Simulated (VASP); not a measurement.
# AcSb (Fm-3m) in VASP: a series of runs

The runs below take AcSb through single point, with PBEsol.

Everything below comes from runs of VASP 6.6.1. Logs are shortened: lines on timing, memory, paths and dates and some standing lists are left out, and cuts for length are marked.

### Step 1. The cell of the first run

It takes space group Fm-3m (No. 225, cubic). The conventional cell has a = 6.698 Å, b = 6.698 Å, c = 6.698 Å, α = 90.00°, β = 90.00°, γ = 90.00°. Within 4.4 Å of Ac (site symmetry m-3m) lie 6 Sb at 3.35 Å. Sb (site symmetry m-3m) has 6 Ac at 3.35 Å within 4.4 Å.

### Step 2. Single point, PBEsol

The input, INCAR:

```
SYSTEM = AcSb
PREC = Accurate
ENCUT = 520
EDIFF = 1E-6
ISMEAR = 0
SIGMA = 0.05
LREAL = .False.
LASPH = .True.
NELM = 100
ALGO = Normal
ISIF = 2
LWAVE = .False.
LCHARG = .True.
GGA = PS
LELF = .True.
LVHAR = .True.
NBANDS = 15
```

The input, KPOINTS:

```
regular mesh
0
Gamma
  8 8 8
  0 0 0
```

The input, POSCAR:

```
AcSb
1.0
    0.0000000000      3.3489371648      3.3489371648
    3.3489371648      0.0000000000      3.3489371648
    3.3489371648      3.3489371648      0.0000000000
Ac Sb
1 1
Direct
    0.5000000000      0.5000000000      0.5000000000
    0.0000000000      0.0000000000      0.0000000000
```

Potentials or basis: VASP PAW PBE potentials, release 64 (Ac, Sb).

On the command line:

```
> cat potpaw_PBE.64/Ac/POTCAR potpaw_PBE.64/Sb/POTCAR > POTCAR
> mpirun -np 1 vasp_std > vasp.out
```

OUTCAR:

```text
SYSTEM = AcSb
   PREC = Accurate
   ENCUT = 520
   EDIFF = 1E-6
   ISMEAR = 0
   LREAL = .False.
   LASPH = .True.
   NELM = 100
   ISIF = 2
   GGA = PS

 ion  position               nearest neighbor table
   1  0.500  0.500  0.500-   2 3.35   2 3.35   2 3.35   2 3.35   2 3.35   2 3.35
   2  0.000  0.000  0.000-   1 3.35   1 3.35   1 3.35   1 3.35   1 3.35   1 3.35

  LATTYP: Found a face centered cubic cell.
 ALAT       =     6.6978743296

  Lattice vectors:

 A1 = (   0.0000000000,   3.3489371648,   3.3489371648)
 A2 = (   3.3489371648,   0.0000000000,   3.3489371648)
 A3 = (   3.3489371648,   3.3489371648,   0.0000000000)

Analysis of symmetry for initial positions (statically):
=====================================================================
 Subroutine PRICEL returns:
 Original cell was already a primitive cell.

 Routine SETGRP: Setting up the symmetry group for a
 face centered cubic supercell.

 Subroutine GETGRP returns: Found 48 space group operations
 (whereof 48 operations were pure point group operations)
 out of a pool of 48 trial point group operations.

The static configuration has the point symmetry O_h .

Analysis of symmetry for dynamics (positions and initial velocities):
=====================================================================
 Subroutine PRICEL returns:
 Original cell was already a primitive cell.

 Routine SETGRP: Setting up the symmetry group for a
 face centered cubic supercell.

 Subroutine GETGRP returns: Found 48 space group operations
 (whereof 48 operations were pure point group operations)
 out of a pool of 48 trial point group operations.

The dynamic configuration has the point symmetry O_h .

 Subroutine INISYM returns: Found 48 space group operations
 (whereof 48 operations are pure point group operations),
 and found     1 'primitive' translations

----------------------------------------------------------------------------------------

                                     Primitive cell

  volume of cell :      75.1192

  direct lattice vectors                    reciprocal lattice vectors
     0.000000000  3.348937165  3.348937165    -0.149301099  0.149301099  0.149301099
     3.348937165  0.000000000  3.348937165     0.149301099 -0.149301099  0.149301099
     3.348937165  3.348937165  0.000000000     0.149301099  0.149301099 -0.149301099

  length of vectors
     4.736112358  4.736112358  4.736112358     0.258597090  0.258597090  0.258597090

  position of ions in fractional coordinates (direct lattice)
     0.500000000  0.500000000  0.500000000
     0.000000000  0.000000000  0.000000000

  ion indices of the primitive-cell ions
   primitive index   ion index
                 1           1
                 2           2

[... 84 lines left out ...]
   EMIN   =  10.00;   EMAX   =-10.00  energy-range for DOS
[... 5 lines left out ...]
     AMIX     =   0.40;   BMIX     =  1.00
     AMIX_MAG =   1.60;   BMIX_MAG =  1.00
  volume/ion in A,a.u.               =      37.56       253.46
  Fermi-wavevector in a.u.,A,eV,Ry     =   0.977682  1.847552 13.005306  0.955863
  Thomas-Fermi vector in A             =   2.108399
   LORBIT       =      0    0 simple, 1 ext, 2 COOP (PROOUT), +10 PAW based schemes
   GGA     = PS    functional components
   LHFCALC =     F    Hartree Fock is set to
   AEXX    =    0.0000 exact exchange contribution
   IVDW    =     0    specifies the selected vdW correction
   LEPSILON=     F    determine dielectric tensor
   LRPA    =     F    only Hartree local field effects (RPA)
 non-spin polarized calculation
 Gauss-broadening in eV      SIGMA  =   0.05
  energy-cutoff  :      520.00
  volume of cell :       75.12
 maximum number of plane-waves:      2085
   NGX = 17   NGY = 17   NGZ = 17

 number of electron      16.0000000 magnetization

 Free energy of the ion-electron system (eV)
  ---------------------------------------------------
  ext. energy  EPLUGINS =         0.00000000
  ---------------------------------------------------
  free energy    TOTEN  =       -11.45381564 eV

  energy without entropy =      -11.45314913  energy(sigma->0) =      -11.45348239

 E-fermi :   5.5698     XC(G=0):  -9.4652

 val. band max:        5.5326494590   @ k =   0.1250   0.1250   0.0000
 cond. band min:       5.5889388611   @ k =   0.3750   0.3750   0.0000
 fundamental gap:      0.0562894021
 Fermi energy:         5.5697668322

 k-point     1 :       0.0000    0.0000    0.0000
  band No.  band energies     occupation
      1     -29.3281      2.00000
      2      -8.9806      2.00000
      3      -8.9806      2.00000
      4      -8.9806      2.00000
      5      -3.3150      2.00000
      6       5.8061      0.00000
      7       5.8061      0.00000
      8       5.8061      0.00000
      9       7.0782      0.00000
     10       7.0782      0.00000
     11       7.0782      0.00000
     12       7.9803      0.00000
     13       7.9803      0.00000
     14       8.3363      0.00000
[... 401 lines left out ...]
      2      -9.3466      2.00000
      3      -9.1022      2.00000
      4      -9.0376      2.00000
      5      -2.1391      2.00000
      6       2.8826      2.00000
      7       4.2601      2.00000
      8       4.2828      2.00000
      9       8.0393      0.00000
     10       8.2198      0.00000
     11       9.7679      0.00000
     12       9.8886      0.00000
     13      10.5607      0.00000
     14      10.9187      0.00000
     15      11.0336      0.00000

 [... further k-points ...]

------------------------ aborting loop because EDIFF is reached ----------------------------------------

  FORCE on cell =-STRESS in cart. coord.  units (eV):
  Direction    XX          YY          ZZ          XY          YZ          ZX
  --------------------------------------------------------------------------------------
  -------------------------------------------------------------------------------------
  Total        0.0093336      0.0093336      0.0093336     -0.0000000     -0.0000000      0.0000000
  in kB        0.1990703      0.1990703      0.1990703     -0.0000000     -0.0000000      0.0000000
  external PRESSURE =       0.1990703 kB  Pullay stress =       0.0000000 kB

 VOLUME and BASIS-vectors are now :
 -----------------------------------------------------------------------------
  energy-cutoff  :      520.00
  volume of cell :       75.12
      direct lattice vectors                 reciprocal lattice vectors
     0.000000000  3.348937165  3.348937165    -0.149301099  0.149301099  0.149301099
     3.348937165  0.000000000  3.348937165     0.149301099 -0.149301099  0.149301099
     3.348937165  3.348937165  0.000000000     0.149301099  0.149301099 -0.149301099

 POSITION                                       TOTAL-FORCE (eV/Angst)
 -----------------------------------------------------------------------------------
      3.34894      3.34894      3.34894         0.000000      0.000000      0.000000
      0.00000      0.00000      0.00000        -0.000000     -0.000000     -0.000000
 -----------------------------------------------------------------------------------
    total drift:                                0.000000      0.000000      0.000000

  FREE ENERGIE OF THE ION-ELECTRON SYSTEM (eV)
  ---------------------------------------------------
  free  energy   TOTEN  =       -11.4538156433 eV

  energy  without entropy=      -11.4531491334  energy(sigma->0) =      -11.45348239
```

stdout:

```text
POSCAR found type information on POSCAR AcSb
 POSCAR found :  2 types and       2 ions
 scaLAPACK will be used
 -----------------------------------------------------------------------------
|                                                                             |
|                                                                             |
|     You enforced a specific xc type in the INCAR file but a different       |
|     I HOPE YOU KNOW WHAT YOU ARE DOING!                                     |
|                                                                             |
 -----------------------------------------------------------------------------

 LDA part: xc-table for (Slater+PW92), standard interpolation
 POSCAR, INCAR and KPOINTS ok, starting setup
 FFT: planning ... GRIDC
 FFT: planning ... GRID_SOFT
 FFT: planning ... GRID
 WAVECAR not read
 entering main loop
```

Run time: 27 s. Hardware: 1 thread of Intel Xeon Platinum 8375C at 2.90GHz (Ice Lake), shared host; peak memory 0.23 GiB.

Results:

```
Free energy            : -11.4538 eV
Pressure               : 0.0 GPa
Band gap on the k mesh : zero (bands 8 and 9 overlap by 0.37 eV)
```

Caveat: the PAW data sets were made with another functional, which shifts forces and pressure a little; spin-orbit coupling is left out, which moves the levels of the heavy elements.

[end of part 1 of 2]

The gap in the log of VASP goes by the Fermi energy; the results here count the filled bands.